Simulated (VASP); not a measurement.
# ZnO (P6_3mc) in VASP: single point with PBE

Aim: the single point of ZnO with PBE.

All numbers are computed with VASP 6.6.1; they aren't measurements. Logs are shortened: lines on timing, memory, paths and dates and some standing lists are left out, and cuts for length are marked.

## (1) The cell of the first run

It takes space group P6_3mc (No. 186, hexagonal). Conventional cell: a = 3.279 Å, b = 3.279 Å, c = 5.293 Å, α = 90.00°, β = 90.00°, γ = 120.00°. Zn (site symmetry 3m) has 4 O at 2.00 to 2.01 Å within 2.6 Å. Within 2.6 Å of O (site symmetry 3m) lie 4 Zn at 2.00 to 2.01 Å.

## (2) Single point, PBE

The input, POSCAR:

```
ZnO
1.0
    3.2794963785      0.0000000000      0.0000000000
   -1.6397481892      2.8401271754      0.0000000000
    0.0000000000      0.0000000000      5.2933196432
Zn O
2 2
Direct
    0.3333333333      0.6666666667      0.4999697864
    0.6666666667      0.3333333333     -0.0000302136
    0.6666666667      0.3333333333      0.3790402136
    0.3333333333      0.6666666667      0.8790402136
```

The input, INCAR.step1:

```
ALGO     = Normal         # electronic algorithm
EDIFF    = 1E-7           # SCF threshold, eV
ENCUT    = 520            # plane-wave cutoff, eV
GGA      = PE             # functional
ISIF     = 2              # what is computed and relaxed
ISMEAR   = 0              # smearing method
LASPH    = True           # aspherical terms in the spheres
LCHARG   = True           # write CHGCAR
LREAL    = False          # projectors in reciprocal space
LWAVE    = False          # write WAVECAR
NBANDS   = 26             # bands
NELM     = 80             # most SCF steps
PREC     = Accurate       # precision mode
SIGMA    = 0.02           # smearing width, eV
```

The input, KPOINTS.step1:

```
k-points
0
Gamma
  12 12 6
```

The input, INCAR.step2:

```
ALGO     = Normal         # electronic algorithm
EDIFF    = 1E-7           # SCF threshold, eV
ENCUT    = 520            # plane-wave cutoff, eV
GGA      = PE             # functional
ICHARG   = 11             # starting density
ISIF     = 2              # what is computed and relaxed
ISMEAR   = -5             # smearing method
LASPH    = True           # aspherical terms in the spheres
LCHARG   = False          # write CHGCAR
LORBIT   = 10             # projections on sites
LREAL    = False          # projectors in reciprocal space
LWAVE    = False          # write WAVECAR
NBANDS   = 26             # bands
NEDOS    = 2001           # points of the DOS
NELM     = 80             # most SCF steps
PREC     = Accurate       # precision mode
SIGMA    = 0.02           # smearing width, eV
```

The input, KPOINTS.step2:

```
k-points
0
Gamma
  18 18 9
```

Potentials or basis: VASP PAW PBE potentials, release 64 (Zn, O).

Run with:

```bash
$ cat potpaw_PBE.64/Zn/POTCAR potpaw_PBE.64/O/POTCAR > POTCAR
$ cp INCAR.step1 INCAR
$ cp KPOINTS.step1 KPOINTS
$ mpirun -np 1 vasp_std > vasp.out
$ cp INCAR.step2 INCAR
$ cp KPOINTS.step2 KPOINTS
$ mpirun -np 1 vasp_std > vasp.out
```

OUTCAR:

```text
EDIFF = 1E-7
   ENCUT = 520
   GGA = PE
   ICHARG = 11
   ISIF = 2
   ISMEAR = -5
   LASPH = True
   LORBIT = 10
   LREAL = False
   NELM = 80
   PREC = Accurate

 ion  position               nearest neighbor table
   1  0.333  0.667  0.500-   3 2.00   3 2.00   3 2.00   4 2.01
   2  0.667  0.333  1.000-   4 2.00   4 2.00   4 2.00   3 2.01
   3  0.667  0.333  0.379-   1 2.00   1 2.00   1 2.00   2 2.01
   4  0.333  0.667  0.879-   2 2.00   2 2.00   2 2.00   1 2.01

  LATTYP: Found a hexagonal cell.
 ALAT       =     3.2794963785
 C/A-ratio  =     1.6140647930

  Lattice vectors:

 A1 = (   3.2794963785,   0.0000000000,   0.0000000000)
 A2 = (  -1.6397481892,   2.8401271754,   0.0000000000)
 A3 = (   0.0000000000,   0.0000000000,   5.2933196432)

Analysis of symmetry for initial positions (statically):
=====================================================================
 Subroutine PRICEL returns:
 Original cell was already a primitive cell.

 Routine SETGRP: Setting up the symmetry group for a
 hexagonal supercell.

 Subroutine GETGRP returns: Found 12 space group operations
 (whereof  6 operations were pure point group operations)
 out of a pool of 24 trial point group operations.

The static configuration has the point symmetry C_3v.
 The point group associated with its full space group is C_6v.

Analysis of symmetry for dynamics (positions and initial velocities):
=====================================================================
 Subroutine PRICEL returns:
 Original cell was already a primitive cell.

 Routine SETGRP: Setting up the symmetry group for a
 hexagonal supercell.

 Subroutine GETGRP returns: Found 12 space group operations
 (whereof  6 operations were pure point group operations)
 out of a pool of 24 trial point group operations.

The dynamic configuration has the point symmetry C_3v.
 The point group associated with its full space group is C_6v.

 Subroutine INISYM returns: Found 12 space group operations
 (whereof  6 operations are pure point group operations),
 and found     1 'primitive' translations

----------------------------------------------------------------------------------------

                                     Primitive cell

  volume of cell :      49.3030

  direct lattice vectors                    reciprocal lattice vectors
     3.279496379  0.000000000  0.000000000     0.304924868  0.176048455  0.000000000
    -1.639748189  2.840127175  0.000000000     0.000000000  0.352096909  0.000000000
     0.000000000  0.000000000  5.293319643     0.000000000  0.000000000  0.188917365

  length of vectors
     3.279496379  3.279496378  5.293319643     0.352096909  0.352096909  0.188917365

  position of ions in fractional coordinates (direct lattice)
     0.333333333  0.666666667  0.499969786
     0.666666667  0.333333333  0.999969786
     0.666666667  0.333333333  0.379040214
     0.333333333  0.666666667  0.879040214

  ion indices of the primitive-cell ions
   primitive index   ion index
                 1           1
                 2           2
                 3           3
                 4           4

----------------------------------------------------------------------------------------

 KPOINTS: k-points

Automatic generation of k-mesh.
 Grid dimensions read from file:
 generate k-points for:   18   18    9

 Generating k-lattice:

  Cartesian coordinates                     Fractional coordinates (reciprocal lattice)
     0.016940270  0.009780470  0.000000000     0.055555556 -0.000000000  0.000000000
     0.000000000  0.019560939  0.000000000     0.000000000  0.055555556  0.000000000
     0.000000000  0.000000000  0.020990818     0.000000000  0.000000000  0.111111111

  Length of vectors
     0.019560939  0.019560939  0.020990818

  Shift w.r.t. Gamma in fractional coordinates (k-lattice)
     0.000000000  0.000000000  0.000000000

 TETIRR: Found   2805 inequivalent tetrahedra from    17496

 Subroutine IBZKPT returns following result:
 ===========================================

 Found    185 irreducible k-points:

 Following reciprocal coordinates:
            Coordinates               Weight
  0.000000  0.000000  0.000000      1.000000
  0.055556 -0.000000  0.000000      6.000000
  0.111111 -0.000000  0.000000      6.000000
  0.166667 -0.000000  0.000000      6.000000
  0.222222 -0.000000  0.000000      6.000000
  0.277778  0.000000  0.000000      6.000000
[... 16 lines left out ...]
  0.333333  0.111111  0.000000     12.000000
  0.388889  0.111111  0.000000     12.000000
 [... further k-points ...]
   k-points           NKPTS =    185   k-points in BZ     NKDIM =    185   number of bands    NBANDS=     26
   number of dos      NEDOS =   2001   number of ions     NIONS =      4
   total plane-waves  NPLWV =  23040
   dimension x,y,z NGX =    24 NGY =   24 NGZ =   40
   dimension x,y,z NGXF=    48 NGYF=   48 NGZF=   80
   ions per type =               2   2
   NGX,Y,Z   is equivalent  to a cutoff of  12.17, 12.17, 12.56 a.u.
   NGXF,Y,Z  is equivalent  to a cutoff of  24.33, 24.33, 25.13 a.u.
 SYSTEM =  unknown system
   PREC   = accura    normal or accurate (medium, high low for compatibility)
   ISTART =      0    job   : 0-new  1-cont  2-samecut
   ICHARG =     11    charge: 1-file 2-atom 10-const
   ISPIN  =      1    spin polarized calculation?
   LNONCOLLINEAR =      F non collinear calculations
   LSORBIT =      F    spin-orbit coupling
   LASPH  =      T    aspherical Exc in radial PAW
   ENCUT  =  520.0 eV  38.22 Ry    6.18 a.u.   6.10  6.10  9.84*2*pi/ulx,y,z
   NELM   =     80;   NELMIN=  2; NELMDL=  0     # of ELM steps
   EDIFF  = 0.1E-06   stopping-criterion for ELM
   LREAL  =      F    real-space projection
   EDIFFG = 0.1E-05   stopping-criterion for IOM
   NSW    =      0    number of steps for IOM
   IBRION =     -1    ionic relax: 0-MD 1-quasi-New 2-CG
   NFREE  =      0    steps in history (QN), initial steepest desc. (CG)
   ISIF   =      2    stress and relaxation
   ISYM   =      2    0-nonsym 1-usesym 2-fastsym
   POTIM  = 0.5000    time-step for ionic-motion
   TEBEG  =    0.0;   TEEND  =   0.0 temperature during run
   PSTRESS=    0.0 pullay stress
   NELECT =      36.0000    total number of electrons
   NUPDOWN=      -1.0000    fix difference up-down
   EMIN   =  10.00;   EMAX   =-10.00  energy-range for DOS
   EFERMI =   0.00;   METHOD = LEGACY
   ISMEAR =    -5;   SIGMA  =   0.02  broadening in eV -4-tet -1-fermi 0-gaus
   EFERMI_NEDOS =   21; number of points for ismear=-14 and -15
   IALGO  =     38    algorithm
   IMIX   =      4    mixing-type and parameters
     AMIX     =   0.40;   BMIX     =  1.00
     AMIX_MAG =   1.60;   BMIX_MAG =  1.00
  volume/ion in A,a.u.               =      12.33        83.18
  Fermi-wavevector in a.u.,A,eV,Ry     =   1.474183  2.785801 29.568380  2.173215
  Thomas-Fermi vector in A             =   2.588985
   LORBIT       =     10    0 simple, 1 ext, 2 COOP (PROOUT), +10 PAW based schemes
   GGA     = PE    functional components
   LHFCALC =     F    Hartree Fock is set to
   AEXX    =    0.0000 exact exchange contribution
   IVDW    =     0    specifies the selected vdW correction
   LEPSILON=     F    determine dielectric tensor
   LRPA    =     F    only Hartree local field effects (RPA)
 non-spin polarized calculation
 Fermi weights with tetrahedron method with Bloechl corrections
  energy-cutoff  :      520.00
  volume of cell :       49.30
 maximum number of plane-waves:      1350

 number of electron      36.0000039 magnetization

 Free energy of the ion-electron system (eV)
  ---------------------------------------------------
  ext. energy  EPLUGINS =         0.00000000
  ---------------------------------------------------
  free energy    TOTEN  =       -17.86096548 eV

  energy without entropy =      -17.86096548  energy(sigma->0) =      -17.86096548

 E-fermi :   0.8951     XC(G=0): -10.7255

 val. band max:        0.8945242569   @ k =   0.0000   0.0000   0.0000
 cond. band min:       1.6227758500   @ k =   0.0000   0.0000   0.0000
 fundamental gap:      0.7282515931
 Fermi energy:         0.8951300900

 k-point     1 :       0.0000    0.0000    0.0000
  band No.  band energies     occupation
      1     -16.9231      2.00000
      2     -16.2555      2.00000
      3      -4.6423      2.00000
      4      -4.6422      2.00000
      5      -4.6033      2.00000
      6      -4.4882      2.00000
[... 18 lines left out ...]
     25      14.8267      0.00000
     26      14.8267      0.00000

 k-point     2 :       0.0556   -0.0000    0.0000
  band No.  band energies     occupation
      1     -16.9072      2.00000
      2     -16.2484      2.00000
      3      -4.6615      2.00000
      4      -4.6327      2.00000
      5      -4.5909      2.00000
      6      -4.4724      2.00000
[... 18 lines left out ...]
     25      14.7072      0.00000
     26      14.8683      0.00000

 k-point     3 :       0.1111   -0.0000    0.0000
  band No.  band energies     occupation
      1     -16.8601      2.00000
      2     -16.2277      2.00000
      3      -4.7094      2.00000
      4      -4.6054      2.00000
      5      -4.5648      2.00000
      6      -4.4703      2.00000
[... 18 lines left out ...]
     25      14.8014      0.00000
     26      14.9559      0.00000

 k-point     4 :       0.1667   -0.0000    0.0000
  band No.  band energies     occupation
      1     -16.7864      2.00000
      2     -16.1968      2.00000
      3      -4.7739      2.00000
      4      -4.5653      2.00000
      5      -4.5419      2.00000
      6      -4.4591      2.00000
[... 18 lines left out ...]
     25      14.7260      0.00000
     26      14.9953      0.00000
[... 496 lines left out ...]
      1     -16.4512      2.00000
      2     -16.0917      2.00000
      3      -4.8373      2.00000
      4      -4.5714      2.00000
      5      -4.4421      2.00000
      6      -4.2519      2.00000
[... 18 lines left out ...]
     25      13.3982      0.00000
     26      15.1237      0.00000

 k-point    23 :       0.3333    0.1111    0.0000
  band No.  band energies     occupation
      1     -16.3589      2.00000
      2     -16.0797      2.00000
      3      -4.8180      2.00000
      4      -4.5458      2.00000
      5      -4.4263      2.00000
      6      -4.1678      2.00000
[... 18 lines left out ...]
     25      13.2428      0.00000
     26      14.8480      0.00000

 k-point    24 :       0.3889    0.1111    0.0000
  band No.  band energies     occupation
      1     -16.2903      2.00000
      2     -16.0795      2.00000
      3      -4.7932      2.00000
      4      -4.5118      2.00000
      5      -4.4181      2.00000
      6      -4.0997      2.00000
[... 18 lines left out ...]
     25      13.1920      0.00000
     26      14.5606      0.00000

 [... further k-points ...]
[... 5 lines left out ...]
  --------------------------------------------------------------------------------------
  -------------------------------------------------------------------------------------
  Total        0.2937827      0.2937827      0.2974338      0.0000000      0.0000000      0.0000000
  in kB        9.5469306      9.5469306      9.6655792      0.0000000      0.0000000      0.0000000
  external PRESSURE =       9.5864801 kB  Pullay stress =       0.0000000 kB

 VOLUME and BASIS-vectors are now :
 -----------------------------------------------------------------------------
  energy-cutoff  :      520.00
  volume of cell :       49.30
      direct lattice vectors                 reciprocal lattice vectors
     3.279496379  0.000000000  0.000000000     0.304924868  0.176048455  0.000000000
    -1.639748189  2.840127175  0.000000000     0.000000000  0.352096909  0.000000000
     0.000000000  0.000000000  5.293319643     0.000000000  0.000000000  0.188917365

 POSITION                                       TOTAL-FORCE (eV/Angst)
 -----------------------------------------------------------------------------------
     -0.00000      1.89342      2.64650        -0.000000      0.000000      0.000436
      1.63975      0.94671      5.29316         0.000000     -0.000000      0.000436
      1.63975      0.94671      2.00638         0.000000     -0.000000     -0.000436
     -0.00000      1.89342      4.65304        -0.000000      0.000000     -0.000436
 -----------------------------------------------------------------------------------
    total drift:                               -0.000001     -0.000001     -0.001023

  FREE ENERGIE OF THE ION-ELECTRON SYSTEM (eV)
  ---------------------------------------------------
  free  energy   TOTEN  =       -17.8609654769 eV

  energy  without entropy=      -17.8609654769  energy(sigma->0) =      -17.86096548

 total charge

# of ion       s       p       d       tot
------------------------------------------
    1        0.448   0.458   9.892  10.799
    2        0.448   0.458   9.892  10.799
    3        1.550   3.439   0.000   4.989
    4        1.550   3.439   0.000   4.989
--------------------------------------------------
tot          3.997   7.795  19.784  31.576
```

Run time: 73 s. Hardware: 1 thread of Intel Xeon 6975P-C (Granite Rapids), shared host; peak memory 0.29 GiB.

What came out:

```
Valence electrons inside the program's atomic spheres : Zn 10.80; O 4.99
```

Levels at points of the mesh, in eV from the valence-band top:
```
           k point  band 16  band 17  band 18  band 19  band 20  band 21
(0.00, 0.00, 0.00)    -0.08     0.00     0.00     0.73     5.09     8.07
(0.50, 0.00, 0.00)    -2.15    -1.23    -0.79     5.62     6.82     7.53
```
